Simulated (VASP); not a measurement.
# Zn3S2 (Fmm2) in VASP: a series of runs, part 2 of 2

VASP 6.6.1. The steps go on from the part before.

## Step 4: Relaxation of cell and atoms, PBE

This run uses another cell than the first one, of 20.61 Å³/atom, 1.032 times its volume.

The input, INCAR:

```
PREC = Accurate
ENCUT = 600
EDIFF = 1E-6
ISMEAR = 0
SIGMA = 0.1
LREAL = F
LASPH = T
NELM = 100
ALGO = Normal
ISIF = 3
LWAVE = F
LCHARG = F
GGA = PE
IBRION = 2
NSW = 90
EDIFFG = -0.04
```

The input, KPOINTS:

```
Automatic mesh
0
Gamma
  4 4 4
```

The input, POSCAR:

```
Zn3S2
1.0
    0.0000000000      4.1397544025      3.5798617125
    3.4766143072      0.0000000000      3.5798617125
    3.4766143072      4.1397544025      0.0000000000
Zn S
3 2
Direct
    0.8333333333      0.8333333333      0.1666666667
    0.1786695745      0.1786695745      0.3213304255
    0.6786695745      0.6786695745      0.8213304255
    0.9581943135      0.2915276469      0.0418056865
    0.2915276469      0.9581943135      0.7084723531
```

Potentials or basis: VASP PAW PBE potentials, release 64 (Zn, S).

Started as:

```bash
cat potpaw_PBE.64/Zn/POTCAR potpaw_PBE.64/S/POTCAR > POTCAR
mpirun -np 1 vasp_std > vasp.out
```

OUTCAR:

```text
PREC = Accurate
   ENCUT = 600
   EDIFF = 1E-6
   ISMEAR = 0
   LREAL = F
   LASPH = T
   NELM = 100
   ISIF = 3
   GGA = PE
   IBRION = 2
   NSW = 90
   EDIFFG = -0.04

 ion  position               nearest neighbor table
   1  0.833  0.833  0.167-   4 2.39   5 2.39   4 2.76   5 2.76   2 2.92   3 2.92   3 2.92   2 2.92

   2  0.179  0.179  0.321-   4 2.18   5 2.18   1 2.92   1 2.92
   3  0.679  0.679  0.821-   4 2.18   5 2.18   1 2.92   1 2.92
   4  0.958  0.292  0.042-   2 2.18   3 2.18   5 2.32   1 2.39   1 2.76
   5  0.292  0.958  0.708-   2 2.18   3 2.18   4 2.32   1 2.39   1 2.76

  LATTYP: Found a face centered orthorhombic cell.
 ALAT       =     6.9532286144
 B/A-ratio  =     1.0296976875
 C/A-ratio  =     1.1907430726

  Lattice vectors:

 A1 = (   0.0000000000,   4.1397544025,  -3.5798617125)
 A2 = (   3.4766143072,   4.1397544025,   0.0000000000)
 A3 = (   3.4766143072,   0.0000000000,  -3.5798617125)

Analysis of symmetry for initial positions (statically):
=====================================================================
 Subroutine PRICEL returns:
 Original cell was already a primitive cell.

 Routine SETGRP: Setting up the symmetry group for a
 face centered orthorhombic supercell.

 Subroutine GETGRP returns: Found  4 space group operations
 (whereof  4 operations were pure point group operations)
 out of a pool of  8 trial point group operations.

The static configuration has the point symmetry C_2v.

Analysis of symmetry for dynamics (positions and initial velocities):
=====================================================================
 Subroutine PRICEL returns:
 Original cell was already a primitive cell.

 Routine SETGRP: Setting up the symmetry group for a
 face centered orthorhombic supercell.

 Subroutine GETGRP returns: Found  4 space group operations
 (whereof  4 operations were pure point group operations)
 out of a pool of  8 trial point group operations.

[... 131 lines left out ...]
 non-spin polarized calculation
 Gauss-broadening in eV      SIGMA  =   0.10
  energy-cutoff  :      600.00
  volume of cell :      103.05
 maximum number of plane-waves:      3468
 NGX is ok and might be reduce to    48
   NGX = 21   NGY = 19   NGZ = 21

--------------------------------------- Ionic step        1  -------------------------------------------

 number of electron      48.0000014 magnetization

 Free energy of the ion-electron system (eV)
  ---------------------------------------------------
  ext. energy  EPLUGINS =         0.00000000
  ---------------------------------------------------
  free energy    TOTEN  =        -9.88352432 eV

  energy without entropy =       -9.87246678  energy(sigma->0) =       -9.87799555

------------------------ aborting loop because EDIFF is reached ----------------------------------------

  FORCE on cell =-STRESS in cart. coord.  units (eV):
  Direction    XX          YY          ZZ          XY          YZ          ZX
  --------------------------------------------------------------------------------------
  -------------------------------------------------------------------------------------
  Total        6.5304658      5.9537207      1.9045203      0.0000000      0.0000000      0.0000000
  in kB      101.5377197     92.5703069     29.6120756      0.0000000      0.0000000      0.0000000
  external PRESSURE =      74.5733674 kB  Pullay stress =       0.0000000 kB
[... 98 lines left out ...]
  FREE ENERGIE OF THE ION-ELECTRON SYSTEM (eV)
  ---------------------------------------------------
  free  energy   TOTEN  =       -10.4682352550 eV

  energy  without entropy=      -10.4571542506  energy(sigma->0) =      -10.46269475

 E-fermi :   3.1376     XC(G=0): -10.1402

 val. band max:        3.1348410605   @ k =   0.2500   0.0000   0.0000
 cond. band min:       3.3156251125   @ k =   0.0000   0.5000   0.5000
 fundamental gap:      0.1807840521
 Fermi energy:         3.1375777395

 k-point     1 :       0.0000    0.0000    0.0000
  band No.  band energies     occupation
      1     -11.0075      2.00000
      2      -9.3687      2.00000
      3      -4.7983      2.00000
      4      -4.6434      2.00000
      5      -4.4915      2.00000
      6      -4.3381      2.00000
[... 547 lines left out ...]
     27       8.1451      0.00000
     28       8.2932      0.00000

[... ionic steps 4 to 40 ...]

--------------------------------------- Ionic step       41  -------------------------------------------

 number of electron      47.9999994 magnetization

------------------------ aborting loop because EDIFF is reached ----------------------------------------
[... 73 lines left out ...]
--------------------------------------- Ionic step       43  -------------------------------------------

 number of electron      47.9999993 magnetization

 Free energy of the ion-electron system (eV)
  ---------------------------------------------------
  ext. energy  EPLUGINS =         0.00000000
  ---------------------------------------------------
  free energy    TOTEN  =       -12.13768800 eV

  energy without entropy =      -12.13198845  energy(sigma->0) =      -12.13483822

 E-fermi :   2.6886     XC(G=0):  -9.5672

 val. band max:        2.6386797729   @ k =   0.5000   0.2500   0.2500
 cond. band min:       2.7075801672   @ k =   0.2500   0.2500   0.0000
 fundamental gap:      0.0689003943
 Fermi energy:         2.6886336071

 k-point     1 :       0.0000    0.0000    0.0000
  band No.  band energies     occupation
      1     -11.4817      2.00000
      2     -10.1241      2.00000
      3      -4.9800      2.00000
      4      -4.8425      2.00000
      5      -4.7712      2.00000
      6      -4.6347      2.00000
[... 579 lines left out ...]
  FREE ENERGIE OF THE ION-ELECTRON SYSTEM (eV)
  ---------------------------------------------------
  free  energy   TOTEN  =       -12.1376879958 eV

  energy  without entropy=      -12.1319884518  energy(sigma->0) =      -12.13483822

 reached required accuracy - stopping structural energy minimisation
```

OSZICAR:

```text
N       E                     dE             d eps       ncg     rms          rms(c)
DAV:   1     0.349019787898E+03    0.34902E+03   -0.25068E+04  1008   0.235E+03
[... 458 lines left out ...]
DAV:   1    -0.121403542028E+02   -0.35846E-02   -0.24721E-01  1060   0.435E+00    0.478E-01
DAV:   2    -0.121384795509E+02    0.18747E-02   -0.23541E-02  1272   0.245E+00    0.228E-01
DAV:   3    -0.121379121078E+02    0.56744E-03   -0.16763E-03  1188   0.856E-01    0.127E-01
DAV:   4    -0.121376876274E+02    0.22448E-03   -0.46818E-04  1316   0.670E-01    0.354E-02
DAV:   5    -0.121376860003E+02    0.16271E-05   -0.14599E-04  1064   0.229E-01    0.113E-02
DAV:   6    -0.121376874768E+02   -0.14764E-05   -0.28969E-05  1132   0.533E-02    0.771E-03
DAV:   7    -0.121376879958E+02   -0.51902E-06   -0.48119E-06   932   0.352E-02
  43 F= -.12137688E+02 E0= -.12134838E+02  d E =-.917823E-03
```

CONTCAR:

```text
Zn3S2
   1.00000000000000
     0.0000000000000000    3.5441302447299861    3.6229742241352323
     3.9914360037872583    0.0000000000000000    3.6229742241352323
     3.9914360037872583    3.5441302447299861    0.0000000000000000
  Zn              S
     3     2
Direct
     0.8566045683907763    0.8566045683907763    0.1433954316092235
     0.2633471851758211    0.2633471851758211    0.2366528148241789
     0.7633471851758212    0.7633471851758212    0.7366528148241788
     0.7743566943304084    0.2827388096271697    0.2256433056695916
     0.2827388096271697    0.7743566943304084    0.7172611903728300

  0.00000000E+00  0.00000000E+00  0.00000000E+00
  0.00000000E+00  0.00000000E+00  0.00000000E+00
  0.00000000E+00  0.00000000E+00  0.00000000E+00
  0.00000000E+00  0.00000000E+00  0.00000000E+00
  0.00000000E+00  0.00000000E+00  0.00000000E+00
```

Run time: 22 min. Hardware: 1 thread of Intel Xeon Platinum 8488C (Sapphire Rapids), shared host; peak memory 0.34 GiB.

What came out:

| Property | Result |
| --- | --- |
| Free energy | -12.1377 eV |
| Relaxed volume | 20.50 Å³/atom |
| Relaxed cell | a = 5.068 Å, b = 5.391 Å, c = 5.338 Å, α = 56.38°, β = 62.34°, γ = 61.29° |
| Space group after relaxing (to 0.05 Å) | Fmm2 (No. 42) |
| Energy gained by relaxing | 450.8 meV/atom |
| Ionic steps | 43 |
| Pressure after relaxing | 0.0 GPa |
| Largest force after relaxing | 0.039 eV/Å |
| Band gap on the k mesh | zero (band 24 reaches 3.39 eV, above the bottom of band 25 at 1.38 eV) |

Forces in eV/Å, atoms in the order of the input:
```
Zn   0.000  0.000  0.021
Zn   0.000  0.000 -0.003
Zn   0.000  0.000 -0.003
S    0.038  0.000 -0.007
S   -0.038  0.000 -0.007
```

Step by step:
| step | energy change (eV) | largest force (eV/Å) | pressure (GPa) | volume (Å³) |
| --- | --- | --- | --- | --- |
| 1 | 0.0000 | 1.4368 | 7.46 | 103.05 |
| 3 | -0.5847 | 0.8254 | -1.54 | 119.17 |
| 5 | -0.7758 | 0.6083 | 1.63 | 112.77 |
| 7 | -0.8676 | 0.5065 | 0.19 | 114.38 |
| 9 | -1.0549 | 0.2874 | -0.88 | 111.88 |
| 11 | -1.1953 | 0.7133 | 0.80 | 103.23 |
| 13 | -1.5790 | 0.9303 | 2.84 | 92.51 |
| 15 | -1.8241 | 0.5652 | 1.85 | 91.60 |
| 17 | -1.9416 | 0.4675 | 1.28 | 92.72 |
| 19 | -2.1009 | 0.1867 | -0.11 | 103.70 |
| 21 | -2.1720 | 0.2459 | -0.32 | 99.48 |
| 23 | -2.2146 | 0.1427 | 0.73 | 99.18 |
| 25 | -2.2250 | 0.1614 | -0.34 | 101.30 |
| 27 | -2.2367 | 0.0943 | -0.15 | 101.39 |
| 29 | -2.2395 | 0.0831 | 0.47 | 100.76 |
| 31 | -2.2438 | 0.1009 | 0.23 | 101.63 |
| 33 | -2.2447 | 0.1091 | 0.17 | 102.15 |
| 35 | -2.2480 | 0.0795 | -0.51 | 103.53 |
| 37 | -2.2498 | 0.1139 | -0.02 | 102.85 |
| 39 | -2.2524 | 0.0701 | -0.04 | 102.76 |
| 41 | -2.2527 | 0.0585 | 0.39 | 101.91 |
| 43 | -2.2542 | 0.0387 | 0.02 | 102.50 |

Final structure:
```
Zn S
1.0
     0.00000    3.54413    3.62297
     3.99144    0.00000    3.62297
     3.99144    3.54413    0.00000
Zn S
3 2
Direct
  0.85660 0.85660 0.14340
  0.26335 0.26335 0.23665
  0.76335 0.76335 0.73665
  0.77436 0.28274 0.22564
  0.28274 0.77436 0.71726
```

Caveat: the k points lie up to 0.37 Å⁻¹ apart in the final cell.

## Step 5: The runs side by side

| task | cell | k mesh | cutoff (eV) | gap on the mesh (eV) | pressure (GPa) | largest force (eV/Å) |
| --- | --- | --- | --- | --- | --- | --- |
| single point | a = 5.296, b = 5.057, c = 5.294 Å, angles 61.5, 57.0, 61.5°, 5 atoms | 10 × 10 × 10 | 520 | none | 0.2 | 0.01 |
| single point | a = 5.076, b = 5.344, c = 5.295 Å, angles 57.0, 62.0, 61.0°, 5 atoms | 4 × 4 × 4 | 520 | none | 0.2 | 0.01 |
| relaxation of cell and atoms | relaxed from a = 5.473, b = 4.990, c = 5.406 Å, angles 63.4, 54.6, 62.0°, 5 atoms | 4 × 4 × 4 | 600 | none | 0.0 | 0.04 |

Alike in all rows: level PBE; potentials or basis VASP PAW PBE potentials, release 64 (Zn, S); no spin polarisation; smearing gaussian 0.1 eV.

Caveats: some runs use coarse meshes.

Absolute energies hang on the potentials; compare differences alone.
